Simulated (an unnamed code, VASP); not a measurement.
## One calculation of AlRu, two programs

```
Al Ru
1.0
     3.00168    0.00000    0.00000
     0.00000    3.00168    0.00000
     0.00000    0.00000    3.00168
Al Ru
1 1
Direct
  0.00000 0.00000 0.00000
  0.50000 0.50000 0.50000
```

Alike in both runs: task single point; functional PBE; k mesh 6 × 6 × 6; occupations gaussian, width 0.1 eV; no spin polarisation.

|  | VASP | unnamed code |
| --- | --- | --- |
| version | VASP 6.6.1 | unnamed code |
| potentials or method | VASP PAW PBE potentials, release 64 (Al, Ru_pv), cutoff 500 eV | scalar-relativistic, plane waves, PAW |
| valence electrons in the cell | 17 | 19 |

|  | VASP | unnamed code | unnamed code less VASP |
| --- | --- | --- | --- |
| gap on the k mesh at the Fermi level (eV) | none | none | - |
| pressure (GPa) | 0.3 | 0.4 | +0.04 |

A gap of «none» marks a metal or a gap that the smearing closes. The functional is the same, so the differences come from potentials, cutoffs and numerics. VASP's potentials hold 17 valence electrons a cell and the unnamed code's 19, so a difference there can come from the potentials and not from the codes.
